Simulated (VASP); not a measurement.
**Ba: relaxation of the atoms with LDA**

The system is Ba, a slab with vacuum.

```xyz
2
Lattice="4.5717 0.0000 0.0000 2.2858 3.9592 0.0000 0.0000 0.0000 17.7328" Properties=species:S:1:pos:R:3 pbc="T T T"
Ba    0.0000    0.0000    7.0000
Ba    2.2858    1.3197   10.7328
```

```
Program                : VASP 6.6.1
Task                   : relaxation of the atoms
Functional             : LDA
Potentials or basis    : VASP PAW LDA potentials, release 64 (Ba_sv)
Cutoff                 : 520 eV
k mesh                 : 4 × 4 × 1
Occupations            : methfessel-paxton, width 0.1 eV
Spin                   : no spin polarisation
Dipole correction      : yes
Further INCAR settings : ALGO = Normal; EDIFF = 1e-06; IBRION = 2; EDIFFG = -0.03; NSW = 50
```

```yaml
Energy_gained_by_relaxing: 29.2 meV/atom
Ionic_steps: 6
Largest_force_after_relaxing: 0.005 eV/Å
Band_gap_on_the_k_mesh: zero (bands 10 and 11 overlap by 0.09 eV)
```

Forces in eV/Å, atoms in the order of the input:
```
Ba   0.000  0.000  0.005
Ba   0.000  0.000 -0.005
```

The path:
```tsv
step	energy change (eV)	largest force (eV/Å)	pressure (GPa)
1	0.0000	0.2911	-0.63
2	-0.0079	0.2745	-0.62
3	-0.0288	0.2192	-0.57
4	-0.0547	0.0825	-0.47
5	-0.0261	0.2594	-0.15
6	-0.0583	0.0055	-0.40
```

Final structure:
```yaml
crystal:
  lattice:
    - [4.57168, 0.00000, 0.00000]
    - [2.28584, 3.95919, 0.00000]
    - [0.00000, 0.00000, 17.73276]
  atoms:
    - { symbol: Ba, position: [0.00000, 0.00000, 0.40496] }
    - { symbol: Ba, position: [0.33333, 0.33333, 0.59504] }
```

Levels at points of the mesh, in eV from the Fermi level:
| k point | band 7 | band 8 | band 9 | band 10 | band 11 | band 12 | band 13 | band 14 |
| --- | --- | --- | --- | --- | --- | --- | --- | --- |
| (0.00, 0.00, 0.00) | -14.20 | -14.20 | -2.50 | -1.55 | 0.23 | 0.44 | 1.38 | 1.38 |
| (0.50, 0.00, 0.00) | -14.33 | -14.25 | -0.77 | -0.70 | -0.08 | 0.61 | 0.88 | 1.40 |

Run time: 110 s on 1 thread of Intel(R) Xeon(R) Platinum 8259CL CPU @ 2.50GHz (Skylake/Cascade Lake) (shared host), peak memory 0.32 GiB.

Caveat: the k points lie up to 0.40 Å⁻¹ apart; spin-orbit coupling is left out, which moves the levels of the heavy elements.
